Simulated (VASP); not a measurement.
# Ni (Fm-3m) in VASP: notebook

Runs on Ni. Level: PBEsol. Tasks: single point.

Program: VASP 6.6.1. These are calculated values, not measurements. Logs are shortened: lines on timing, memory, paths and dates and some standing lists are left out, and cuts for length are marked.

## (1) The cell of the first run

Symmetry: Fm-3m, No. 225, cubic system. The conventional cell has a = 3.315 Å, b = 3.315 Å, c = 3.315 Å, α = 90.00°, β = 90.00°, γ = 90.00°. Ni (site symmetry m-3m) has 12 Ni at 2.34 Å within 3.1 Å.

## (2) Single point, PBEsol (volume scaled by 0.88)

INCAR

```
SYSTEM = Ni
PREC     = Accurate       ! precision mode
ENCUT    = 520            ! plane-wave cutoff, eV
EDIFF    = 1E-6           ! SCF threshold, eV
ISMEAR   = -1             ! smearing method
SIGMA    = 0.1            ! smearing width, eV
LREAL    = .FALSE.        ! projectors in reciprocal space
LASPH    = .TRUE.         ! aspherical terms in the spheres
NELM     = 60             ! most SCF steps
ALGO     = Normal         ! electronic algorithm
ISIF     = 2              ! what is computed and relaxed
LWAVE    = .FALSE.        ! write WAVECAR
LCHARG   = .TRUE.         ! write CHGCAR
GGA      = PS             ! functional
LELF     = .TRUE.         ! ELF
LVHAR    = .TRUE.       
NBANDS   = 11             ! bands
```

KPOINTS

```
regular mesh
0
G
  26 26 26
  0 0 0
```

POSCAR

```
Ni
1.0
    0.0000000000      1.6575022425      1.6575022425
    1.6575022425      0.0000000000      1.6575022425
    1.6575022425      1.6575022425      0.0000000000
Ni
1
Direct
    0.0000000000      0.0000000000      0.0000000000
```

Potentials or basis: VASP PAW PBE potentials, release 64 (Ni).

On the command line:

```
> cat potpaw_PBE.64/Ni/POTCAR > POTCAR
> mpirun -np 1 vasp_std > vasp.out
```

OUTCAR:

```text
SYSTEM = Ni
   PREC = Accurate
   ENCUT = 520
   EDIFF = 1E-6
   ISMEAR = -1
   LREAL = .FALSE.
   LASPH = .TRUE.
   NELM = 60
   ISIF = 2
   GGA = PS

 ion  position               nearest neighbor table
   1  0.000  0.000  0.000-

  LATTYP: Found a face centered cubic cell.
 ALAT       =     3.3150044850

  Lattice vectors:

 A1 = (   0.0000000000,   1.6575022425,   1.6575022425)
 A2 = (   1.6575022425,   0.0000000000,   1.6575022425)
 A3 = (   1.6575022425,   1.6575022425,   0.0000000000)

Analysis of symmetry for initial positions (statically):
[... 33 lines left out ...]
                                     Primitive cell

  volume of cell :       9.1074

  direct lattice vectors                    reciprocal lattice vectors
     0.000000000  1.657502242  1.657502242    -0.301658717  0.301658717  0.301658717
     1.657502242  0.000000000  1.657502242     0.301658717 -0.301658717  0.301658717
     1.657502242  1.657502242  0.000000000     0.301658717  0.301658717 -0.301658717

  length of vectors
     2.344062151  2.344062151  2.344062151     0.522488224  0.522488224  0.522488224

  position of ions in fractional coordinates (direct lattice)
     0.000000000  0.000000000  0.000000000

  ion indices of the primitive-cell ions
   primitive index   ion index
                 1           1

----------------------------------------------------------------------------------------

 KPOINTS: regular mesh

Automatic generation of k-mesh.
 Grid dimensions read from file:
 generate k-points for:   26   26   26

 Generating k-lattice:

  Cartesian coordinates                     Fractional coordinates (reciprocal lattice)
    -0.011602258  0.011602258  0.011602258     0.038461538  0.000000000  0.000000000
     0.011602258 -0.011602258  0.011602258     0.000000000  0.038461538  0.000000000
     0.011602258  0.011602258 -0.011602258     0.000000000  0.000000000  0.038461538

  Length of vectors
     0.020095701  0.020095701  0.020095701

  Shift w.r.t. Gamma in fractional coordinates (k-lattice)
     0.000000000  0.000000000  0.000000000

 Subroutine IBZKPT returns following result:
 ===========================================

 Found    511 irreducible k-points:

 Following reciprocal coordinates:
            Coordinates               Weight
  0.000000  0.000000  0.000000      1.000000
  0.038462  0.000000  0.000000      8.000000
  0.076923  0.000000  0.000000      8.000000
  0.115385  0.000000  0.000000      8.000000
  0.153846  0.000000  0.000000      8.000000
[... 37 lines left out ...]
   NELM   =     60;   NELMIN=  2; NELMDL= -5     # of ELM steps
   EDIFF  = 0.1E-05   stopping-criterion for ELM
   LREAL  =      F    real-space projection
   EDIFFG = 0.1E-04   stopping-criterion for IOM
   NSW    =      0    number of steps for IOM
   IBRION =     -1    ionic relax: 0-MD 1-quasi-New 2-CG
   NFREE  =      0    steps in history (QN), initial steepest desc. (CG)
   ISIF   =      2    stress and relaxation
   ISYM   =      2    0-nonsym 1-usesym 2-fastsym
   POTIM  = 0.5000    time-step for ionic-motion
   TEBEG  =    0.0;   TEEND  =   0.0 temperature during run
   PSTRESS=    0.0 pullay stress
   NELECT =      10.0000    total number of electrons
   NUPDOWN=      -1.0000    fix difference up-down
   EMIN   =  10.00;   EMAX   =-10.00  energy-range for DOS
   EFERMI =   0.00;   METHOD = LEGACY
   ISMEAR =    -1;   SIGMA  =   0.10  broadening in eV -4-tet -1-fermi 0-gaus
   EFERMI_NEDOS =   21; number of points for ismear=-14 and -15
   IALGO  =     38    algorithm
   IMIX   =      4    mixing-type and parameters
     AMIX     =   0.40;   BMIX     =  1.00
     AMIX_MAG =   1.60;   BMIX_MAG =  1.00
  volume/ion in A,a.u.               =       9.11        61.46
  Fermi-wavevector in a.u.,A,eV,Ry     =   1.688926  3.191608 38.810240  2.852472
  Thomas-Fermi vector in A             =   2.771145
   LORBIT       =      0    0 simple, 1 ext, 2 COOP (PROOUT), +10 PAW based schemes
   GGA     = PS    functional components
   LHFCALC =     F    Hartree Fock is set to
   AEXX    =    0.0000 exact exchange contribution
   IVDW    =     0    specifies the selected vdW correction
   LEPSILON=     F    determine dielectric tensor
   LRPA    =     F    only Hartree local field effects (RPA)
 non-spin polarized calculation
  energy-cutoff  :      520.00
  volume of cell :        9.11
 maximum number of plane-waves:       262
 NGX is ok and might be reduce to    18
   NGX =  9   NGY =  9   NGZ =  9

 number of electron      10.0000010 magnetization

 Free energy of the ion-electron system (eV)
  ---------------------------------------------------
  ext. energy  EPLUGINS =         0.00000000
  ---------------------------------------------------
  free energy    TOTEN  =        -5.99701604 eV

  energy without entropy =       -5.92063803  energy(sigma->0) =       -5.95882703

 E-fermi :  11.8231     XC(G=0): -14.5259

 val. band max:       11.8219560583   @ k =  -0.4615   0.4231   0.1154
 cond. band min:      11.8232683135   @ k =   0.5000   0.4231   0.0769
 fundamental gap:      0.0013122552
 Fermi energy:        11.8231393549

 k-point     1 :       0.0000    0.0000    0.0000
  band No.  band energies     occupation
      1       1.5793      2.00000
      2       9.3796      2.00000
      3       9.3796      2.00000
      4       9.3796      2.00000
      5      10.8344      1.99990
      6      10.8344      1.99990
      7      37.0861      0.00000
      8      42.3970      0.00000
      9      42.3970      0.00000
     10      42.3970      0.00000
     11      46.2063      0.00000
[... 309 lines left out ...]
 k-point    24 :       0.3846    0.0385    0.0000
  band No.  band energies     occupation
      1       5.8635      2.00000
      2       9.3954      2.00000
      3       9.4763      2.00000
      4       9.5629      2.00000
      5      11.5335      1.89538
      6      11.5785      1.84055
      7      22.5152      0.00000
      8      35.8855      0.00000
      9      38.7116      0.00000
     10      40.8137      0.00000
     11      43.2289      0.00000

 [... further k-points ...]
[... 5 lines left out ...]
  --------------------------------------------------------------------------------------
  -------------------------------------------------------------------------------------
  Total        2.2765173      2.2765173      2.2765173      0.0000000      0.0000000     -0.0000000
  in kB      400.4876889    400.4876889    400.4876889      0.0000000      0.0000000     -0.0000000
  external PRESSURE =     400.4876889 kB  Pullay stress =       0.0000000 kB

 VOLUME and BASIS-vectors are now :
 -----------------------------------------------------------------------------
  energy-cutoff  :      520.00
  volume of cell :        9.11
      direct lattice vectors                 reciprocal lattice vectors
     0.000000000  1.657502242  1.657502242    -0.301658717  0.301658717  0.301658717
     1.657502242  0.000000000  1.657502242     0.301658717 -0.301658717  0.301658717
     1.657502242  1.657502242  0.000000000     0.301658717  0.301658717 -0.301658717

 POSITION                                       TOTAL-FORCE (eV/Angst)
 -----------------------------------------------------------------------------------
      0.00000      0.00000      0.00000        -0.000000      0.000000     -0.000000
 -----------------------------------------------------------------------------------
    total drift:                                0.000000     -0.000000      0.000000

  FREE ENERGIE OF THE ION-ELECTRON SYSTEM (eV)
  ---------------------------------------------------
  free  energy   TOTEN  =        -5.9970160382 eV

  energy  without entropy=       -5.9206380285  energy(sigma->0) =       -5.95882703
```

stdout:

```text
POSCAR found type information on POSCAR Ni
 POSCAR found :  1 types and       1 ions
 scaLAPACK will be used
 -----------------------------------------------------------------------------
|                                                                             |
|                                                                             |
|     You enforced a specific xc type in the INCAR file but a different       |
|     I HOPE YOU KNOW WHAT YOU ARE DOING!                                     |
|                                                                             |
 -----------------------------------------------------------------------------

 LDA part: xc-table for (Slater+PW92), standard interpolation
 POSCAR, INCAR and KPOINTS ok, starting setup
 FFT: planning ... GRIDC
 FFT: planning ... GRID_SOFT
 FFT: planning ... GRID
 WAVECAR not read
 entering main loop
```

Wall time 26 s (1 thread of AMD EPYC 9R45 (Zen 5), shared host); peak memory 0.13 GiB.

Results:

* Free energy: -5.9970 eV
* Pressure: 40.0 GPa
* Band gap on the k mesh: zero (band 5 reaches 12.03 eV, above the bottom of band 6 at 10.77 eV)

Caveat: the cell differs from its parent crystal (volume scaled by 0.88); the PAW data sets were made with another functional, which shifts forces and pressure a little; the run has no spin polarisation. Spin polarisation is off, so any magnetic state and its effect on volume and gap are missing.

## (3) Single point, PBEsol, collinear spin, ferromagnetic start

This run uses another cell than the first one, of 10.39 Å³/atom, 1.141 times its volume.

INCAR

```
PREC = Accurate
ENCUT = 520
EDIFF = 1E-7
ISMEAR = -1
SIGMA = 0.05
LREAL = False
LASPH = True
NELM = 150
ALGO = Normal
ISIF = 2
LWAVE = False
LCHARG = False
ISPIN = 2
MAGMOM = 0.8
LORBIT = 11
LMAXMIX = 4
GGA = PS
NBANDS = 15
```

KPOINTS

```
regular mesh
0
Gamma
  15 15 15
```

POSCAR

```
Ni
1.0
    0.0000000000      1.7319612684      1.7319612684
    1.7319612684      0.0000000000      1.7319612684
    1.7319612684      1.7319612684      0.0000000000
Ni
1
Direct
    0.0000000000      0.0000000000      0.0000000000
```

Potentials or basis: VASP PAW PBE potentials, release 64 (Ni).

On the command line:

```
> cat potpaw_PBE.64/Ni/POTCAR > POTCAR
> mpirun -np 1 vasp_std > vasp.out
```

Run time: 23 s. Hardware: 1 thread of AMD EPYC 9R45 (Zen 5), shared host; peak memory 0.11 GiB.

Results (log left out):

- Free energy: -6.1430 eV
- Pressure: 0.0 GPa
- Net moment: 0.64 μB per cell
- Site moments: Ni +0.64 μB
- Valence electrons inside the program's atomic spheres: Ni 9.40

Levels at points of the mesh, in eV from the Fermi level:
Spin up:
| k point | band 1 | band 2 | band 3 | band 4 | band 5 | band 6 | band 7 | band 8 | band 9 | band 10 |
| --- | --- | --- | --- | --- | --- | --- | --- | --- | --- | --- |
| (0.00, 0.00, 0.00) | -9.38 | -2.55 | -2.55 | -2.55 | -1.30 | -1.30 | 24.09 | 28.29 | 28.29 | 28.29 |
Spin down:
```
           k point  band 3  band 4  band 5  band 6  band 7  band 8
(0.00, 0.00, 0.00)   -1.82   -1.82   -0.68   -0.68   23.98   28.29
```

Caveat: the PAW data sets were made with another functional, which shifts forces and pressure a little.

(Continued in part 2 of 2.)
